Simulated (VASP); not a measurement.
A run of VASP 6.6.1 is set up as follows.

Contents of INCAR:

```
SYSTEM = CdO5
ALGO = Normal ; EDIFF = 1E-6
ENCUT = 600 ; GGA = PE
GGA_COMPAT = .False. ; ISIF = 2
ISMEAR = 0 ; LASPH = .True.
LCHARG = .False. ; LREAL = .False.
LWAVE = .False. ; NBANDS = 30
NELM = 120 ; PREC = Accurate
SIGMA = 0.2
```

KPOINTS

```
k-points
0
Gamma
  5 5 2
  0 0 0
```

The input POSCAR:

```
CdO5
1.0
    3.7491235420      0.0000000000      0.0000000000
   -1.8745617710      3.2468362293      0.0000000000
    0.0000000000      0.0000000000      6.5893855305
Cd O
1 5
Direct
    0.0000000000      0.0000000000      0.5000000000
    0.3333333333      0.6666666667      0.0889115775
    0.3333333333      0.6666666667      0.9110884225
    0.6666666667      0.3333333333      0.2127933181
    0.6666666667      0.3333333333      0.7872066819
    0.6666666667      0.3333333333      0.5000000000
```

Potentials or basis: VASP PAW PBE potentials, release 64 (Cd, O).

Run with:

```console
$ cat potpaw_PBE.64/Cd/POTCAR potpaw_PBE.64/O/POTCAR > POTCAR
$ mpirun -np 1 vasp_std > vasp.out
```

Task: What does it give for the pressure?

Result: 1.8 GPa.

Task: Predict the band gap on the k mesh.

Result: 0.26 eV (least direct gap 0.34 eV).

Task: What does it give for the largest force?

Result: 1.858 eV/Å.

Forces on the atoms (eV/Å):
```
Cd   0.000  0.000  0.000
O    0.000  0.000  1.858
O    0.000  0.000 -1.858
O    0.000  0.000 -0.026
O    0.000  0.000  0.026
O    0.000  0.000  0.000
```

Caveat: the k points lie up to 0.48 Å⁻¹ apart; the standard files for N, O and F lose accuracy on very short bonds; forces of over 1 eV/Å act on the atoms, so gaps and moduli don't describe the material at rest. A k mesh can miss the band edges.

Time and hardware: the PBE single point behind this (6 atoms in its input) needed 38 s of wall time on one MPI rank of Intel Xeon 8481C. The host was shared with other jobs.
